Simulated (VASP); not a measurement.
# Ga3Sb (P1) in VASP: single point with PBE

Aim: the single point of Ga3Sb with PBE.

Program: VASP 6.6.1. These are calculated values, not measurements. Logs are shortened: lines on timing, memory, paths and dates and some standing lists are left out, and cuts for length are marked.

## Step 1: The cell of the first run

The typed cell holds 4 atoms: a = 5.655 Å, b = 5.655 Å, c = 5.655 Å, α = 135.12°, β = 135.12°, γ = 65.35°.

## Step 2: Single point, PBE (atoms moved at random)

Input file INCAR:

```
ALGO = Fast
EDIFF = 1E-6
ENCUT = 520
GGA = PE
ISIF = 2
ISMEAR = -1
LASPH = True
LCHARG = False
LREAL = False
LWAVE = False
NBANDS = 30
NELM = 100
PREC = Accurate
SIGMA = 0.05
```

Input file KPOINTS:

```
k-points
0
Gamma
  9 9 9
```

Input file POSCAR:

```
Ga3Sb
1.0
   -2.1587990000      2.1587990000      4.7604840000
    2.1587990000     -2.1587990000      4.7604840000
    2.1587990000      2.1587990000     -4.7604840000
Sb Ga
1 3
Direct
   -0.0101160000     -0.0121830000     -0.0115230000
    0.5014190000      0.4993290000      0.0062920000
    0.2544130000      0.7465230000      0.4972110000
    0.7531950000      0.2533650000      0.5083180000
```

Potentials or basis: VASP PAW PBE potentials, release 64 (Sb, Ga_d).

Started as:

```
$ cat potpaw_PBE.64/Sb/POTCAR potpaw_PBE.64/Ga_d/POTCAR > POTCAR
$ mpirun -np 1 vasp_std > vasp.out
```

OUTCAR:

```text
EDIFF = 1E-6
   ENCUT = 520
   GGA = PE
   ISIF = 2
   ISMEAR = -1
   LASPH = True
   LREAL = False
   NELM = 100
   PREC = Accurate

 ion  position               nearest neighbor table
   1  0.990  0.988  0.988-   2 3.00   2 3.05   2 3.05   2 3.11   3 3.14   4 3.15   3 3.18   4 3.21
                             4 3.22   3 3.26   3 3.27   4 3.27
   2  0.501  0.499  0.006-   1 3.00   1 3.05   1 3.05   1 3.11
   3  0.254  0.747  0.497-   1 3.14   1 3.18   1 3.26   1 3.27
   4  0.753  0.253  0.508-   1 3.15   1 3.21   1 3.22   1 3.27

  LATTYP: Found a body centered tetragonal cell.
 ALAT       =     4.3175980000
 C/A-ratio  =     2.2051538842

  Lattice vectors:

 A1 = (  -2.1587990000,   2.1587990000,   4.7604840000)
 A2 = (   2.1587990000,  -2.1587990000,   4.7604840000)
 A3 = (   2.1587990000,   2.1587990000,  -4.7604840000)

Analysis of symmetry for initial positions (statically):
=====================================================================
 Subroutine PRICEL returns:
 Original cell was already a primitive cell.

 Routine SETGRP: Setting up the symmetry group for a
 body centered tetragonal supercell.

 Subroutine GETGRP returns: Found  1 space group operations
 (whereof  1 operations were pure point group operations)
 out of a pool of 16 trial point group operations.

The static configuration has the point symmetry C_1 .

Analysis of symmetry for dynamics (positions and initial velocities):
=====================================================================
 Subroutine PRICEL returns:
 Original cell was already a primitive cell.

 Routine SETGRP: Setting up the symmetry group for a
 body centered tetragonal supercell.

 Subroutine GETGRP returns: Found  1 space group operations
 (whereof  1 operations were pure point group operations)
 out of a pool of 16 trial point group operations.

The dynamic configuration has the point symmetry C_1 .

 Subroutine INISYM returns: Found  1 space group operations
 (whereof  1 operations are pure point group operations),
 and found     1 'primitive' translations

----------------------------------------------------------------------------------------

                                     Primitive cell

  volume of cell :      88.7433

  direct lattice vectors                    reciprocal lattice vectors
    -2.158799000  2.158799000  4.760484000     0.000000000  0.231610261  0.105031337
     2.158799000 -2.158799000  4.760484000     0.231610261  0.000000000  0.105031337
     2.158799000  2.158799000 -4.760484000     0.231610261  0.231610261  0.000000000

  length of vectors
     5.655354468  5.655354468  5.655354468     0.254312593  0.254312593  0.327546372

  position of ions in fractional coordinates (direct lattice)
     0.989884000  0.987817000  0.988477000
     0.501419000  0.499329000  0.006292000
     0.254413000  0.746523000  0.497211000
     0.753195000  0.253365000  0.508318000

  ion indices of the primitive-cell ions
   primitive index   ion index
                 1           1
                 2           2
                 3           3
                 4           4

----------------------------------------------------------------------------------------

 KPOINTS: k-points

Automatic generation of k-mesh.
 Grid dimensions read from file:
 generate k-points for:    9    9    9

 Generating k-lattice:

  Cartesian coordinates                     Fractional coordinates (reciprocal lattice)
     0.000000000  0.025734473  0.011670149     0.111111111  0.000000000  0.000000000
     0.025734473  0.000000000  0.011670149     0.000000000  0.111111111  0.000000000
     0.025734473  0.025734473  0.000000000     0.000000000  0.000000000  0.111111111

  Length of vectors
     0.028256955  0.028256955  0.036394041

  Shift w.r.t. Gamma in fractional coordinates (k-lattice)
     0.000000000  0.000000000  0.000000000

 Subroutine IBZKPT returns following result:
 ===========================================

 Found    365 irreducible k-points:

 Following reciprocal coordinates:
            Coordinates               Weight
  0.000000  0.000000  0.000000      1.000000
  0.111111  0.000000 -0.000000      2.000000
  0.000000  0.111111 -0.000000      2.000000
  0.000000  0.111111 -0.111111      2.000000
  0.111111  0.000000 -0.111111      2.000000
  0.222222  0.000000 -0.000000      2.000000
[... 16 lines left out ...]
  0.000000  0.333333 -0.111111      2.000000
  0.111111  0.222222 -0.333333      2.000000
 [... further k-points ...]
   k-points           NKPTS =    365   k-points in BZ     NKDIM =    365   number of bands    NBANDS=     30
   number of dos      NEDOS =    301   number of ions     NIONS =      4
   total plane-waves  NPLWV =  74088
   dimension x,y,z NGX =    42 NGY =   42 NGZ =   42
   dimension x,y,z NGXF=    84 NGYF=   84 NGZF=   84
   ions per type =               1   3
   NGX,Y,Z   is equivalent  to a cutoff of  12.35, 12.35, 12.35 a.u.
   NGXF,Y,Z  is equivalent  to a cutoff of  24.69, 24.69, 24.69 a.u.
 SYSTEM =  unknown system
   PREC   = accura    normal or accurate (medium, high low for compatibility)
   ISTART =      0    job   : 0-new  1-cont  2-samecut
   ICHARG =      2    charge: 1-file 2-atom 10-const
   ISPIN  =      1    spin polarized calculation?
   LNONCOLLINEAR =      F non collinear calculations
   LSORBIT =      F    spin-orbit coupling
   LASPH  =      T    aspherical Exc in radial PAW
   ENCUT  =  520.0 eV  38.22 Ry    6.18 a.u.  10.52 10.52 10.52*2*pi/ulx,y,z
   NELM   =    100;   NELMIN=  2; NELMDL= -5     # of ELM steps
   EDIFF  = 0.1E-05   stopping-criterion for ELM
   LREAL  =      F    real-space projection
   EDIFFG = 0.1E-04   stopping-criterion for IOM
   NSW    =      0    number of steps for IOM
   IBRION =     -1    ionic relax: 0-MD 1-quasi-New 2-CG
   NFREE  =      0    steps in history (QN), initial steepest desc. (CG)
   ISIF   =      2    stress and relaxation
   ISYM   =      2    0-nonsym 1-usesym 2-fastsym
   POTIM  = 0.5000    time-step for ionic-motion
   TEBEG  =    0.0;   TEEND  =   0.0 temperature during run
   PSTRESS=    0.0 pullay stress
   NELECT =      44.0000    total number of electrons
   NUPDOWN=      -1.0000    fix difference up-down
   EMIN   =  10.00;   EMAX   =-10.00  energy-range for DOS
   EFERMI =   0.00;   METHOD = LEGACY
   ISMEAR =    -1;   SIGMA  =   0.05  broadening in eV -4-tet -1-fermi 0-gaus
   EFERMI_NEDOS =   21; number of points for ismear=-14 and -15
   IALGO  =     68    algorithm
   IMIX   =      4    mixing-type and parameters
     AMIX     =   0.40;   BMIX     =  1.00
     AMIX_MAG =   1.60;   BMIX_MAG =  1.00
  volume/ion in A,a.u.               =      22.19       149.72
  Fermi-wavevector in a.u.,A,eV,Ry     =   1.295728  2.448571 22.842976  1.678911
  Thomas-Fermi vector in A             =   2.427229
   LORBIT       =      0    0 simple, 1 ext, 2 COOP (PROOUT), +10 PAW based schemes
   GGA     = PE    functional components
   LHFCALC =     F    Hartree Fock is set to
   AEXX    =    0.0000 exact exchange contribution
   IVDW    =     0    specifies the selected vdW correction
   LEPSILON=     F    determine dielectric tensor
   LRPA    =     F    only Hartree local field effects (RPA)
 non-spin polarized calculation
 RMM-DIIS sequential band-by-band and
  energy-cutoff  :      520.00
  volume of cell :       88.74
 maximum number of plane-waves:      2415
 NGX is ok and might be reduce to    42
   NGX = 21   NGY = 21   NGZ = 21

 number of electron      43.9999997 magnetization

 Free energy of the ion-electron system (eV)
  ---------------------------------------------------
  ext. energy  EPLUGINS =         0.00000000
  ---------------------------------------------------
  free energy    TOTEN  =       -12.55778354 eV

  energy without entropy =      -12.53964099  energy(sigma->0) =      -12.54871226

 E-fermi :   5.8768     XC(G=0): -10.4654

 val. band max:        5.8745928472   @ k =   0.2222   0.3333  -0.4444
 cond. band min:       5.8783341447   @ k =   0.4444  -0.1111  -0.2222
 fundamental gap:      0.0037412975
 Fermi energy:         5.8767581918

 k-point     1 :       0.0000    0.0000    0.0000
  band No.  band energies     occupation
      1      -9.0175      2.00000
      2      -8.9728      2.00000
      3      -8.9553      2.00000
      4      -8.9255      2.00000
      5      -8.9220      2.00000
      6      -8.9135      2.00000
[... 22 lines left out ...]
     29      13.6252      0.00000
     30      13.8389      0.00000

 k-point     2 :       0.1111    0.0000   -0.0000
  band No.  band energies     occupation
      1      -9.0101      2.00000
      2      -8.9710      2.00000
      3      -8.9498      2.00000
      4      -8.9342      2.00000
      5      -8.9285      2.00000
      6      -8.9074      2.00000
[... 22 lines left out ...]
     29      14.5148      0.00000
     30      14.5866      0.00000

 k-point     3 :       0.0000    0.1111   -0.0000
  band No.  band energies     occupation
      1      -9.0100      2.00000
      2      -8.9708      2.00000
      3      -8.9497      2.00000
      4      -8.9306      2.00000
      5      -8.9301      2.00000
      6      -8.9102      2.00000
[... 22 lines left out ...]
     29      14.5121      0.00000
     30      14.5722      0.00000

 k-point     4 :       0.0000    0.1111   -0.1111
  band No.  band energies     occupation
      1      -9.0101      2.00000
      2      -8.9710      2.00000
      3      -8.9497      2.00000
      4      -8.9340      2.00000
      5      -8.9283      2.00000
      6      -8.9075      2.00000
[... 22 lines left out ...]
     29      14.5119      0.00000
     30      14.6067      0.00000

 k-point     5 :       0.1111    0.0000   -0.1111
  band No.  band energies     occupation
      1      -9.0100      2.00000
      2      -8.9704      2.00000
      3      -8.9507      2.00000
      4      -8.9324      2.00000
      5      -8.9312      2.00000
      6      -8.9086      2.00000
[... 22 lines left out ...]
     29      14.5370      0.00000
     30      14.5877      0.00000
[... 526 lines left out ...]
     29      13.0600      0.00000
     30      13.9696      0.00000

 k-point    22 :       0.2222    0.1111   -0.0000
  band No.  band energies     occupation
      1      -8.9877      2.00000
      2      -8.9704      2.00000
      3      -8.9491      2.00000
      4      -8.9348      2.00000
      5      -8.9253      2.00000
      6      -8.9068      2.00000
[... 22 lines left out ...]
     29      11.2576      0.00000
     30      13.6229      0.00000

 k-point    23 :       0.0000    0.3333   -0.1111
  band No.  band energies     occupation
      1      -8.9878      2.00000
      2      -8.9699      2.00000
      3      -8.9453      2.00000
      4      -8.9365      2.00000
      5      -8.9241      2.00000
      6      -8.9081      2.00000
[... 22 lines left out ...]
     29      11.2263      0.00000
     30      13.5900      0.00000

 k-point    24 :       0.1111    0.2222   -0.3333
  band No.  band energies     occupation
      1      -8.9886      2.00000
      2      -8.9699      2.00000
      3      -8.9487      2.00000
      4      -8.9358      2.00000
      5      -8.9258      2.00000
      6      -8.9064      2.00000
[... 22 lines left out ...]
     29      11.2529      0.00000
     30      13.5407      0.00000

 [... further k-points ...]

------------------------ aborting loop because EDIFF is reached ----------------------------------------

  FORCE on cell =-STRESS in cart. coord.  units (eV):
  Direction    XX          YY          ZZ          XY          YZ          ZX
  --------------------------------------------------------------------------------------
  -------------------------------------------------------------------------------------
  Total       -0.4130341     -0.4036317      0.0179402      0.0201731     -0.0043071      0.0759723
  in kB       -7.4569460     -7.2871949      0.3238932      0.3642058     -0.0777614      1.3716092
  external PRESSURE =      -4.8067492 kB  Pullay stress =       0.0000000 kB

 VOLUME and BASIS-vectors are now :
 -----------------------------------------------------------------------------
  energy-cutoff  :      520.00
  volume of cell :       88.74
      direct lattice vectors                 reciprocal lattice vectors
    -2.158799000  2.158799000  4.760484000     0.000000000  0.231610261  0.105031337
     2.158799000 -2.158799000  4.760484000     0.231610261  0.000000000  0.105031337
     2.158799000  2.158799000 -4.760484000     0.231610261  0.231610261  0.000000000

 POSITION                                       TOTAL-FORCE (eV/Angst)
 -----------------------------------------------------------------------------------
      2.12946      2.13839      4.70919         0.076177      0.072362      0.107171
      0.00907      0.01810      4.73409        -0.073511     -0.068926      0.051934
      2.13575      0.01101      2.39797         0.056462      0.001081     -0.094596
      0.01832      2.17639      2.37187        -0.059128     -0.004516     -0.064509
 -----------------------------------------------------------------------------------
    total drift:                                0.000146      0.000147      0.000251

  FREE ENERGIE OF THE ION-ELECTRON SYSTEM (eV)
  ---------------------------------------------------
  free  energy   TOTEN  =       -12.5577835388 eV

  energy  without entropy=      -12.5396409875  energy(sigma->0) =      -12.54871226
```

It took 17 min on 1 thread of Intel Xeon 6975P-C (Granite Rapids), shared host; peak memory 0.87 GiB.

What came out:

```
Free energy            : -12.5578 eV
Pressure               : -0.5 GPa
Largest force          : 0.150 eV/Å
Band gap on the k mesh : zero (bands 22 and 23 overlap by 3.54 eV)
```

Forces on the atoms (eV/Å):
```
Sb   0.076  0.072  0.107
Ga  -0.074 -0.069  0.052
Ga   0.056  0.001 -0.095
Ga  -0.059 -0.005 -0.065
```

Caveat: the cell differs from its parent crystal (atoms moved at random); spin-orbit coupling is left out, which moves the levels of the heavy elements.
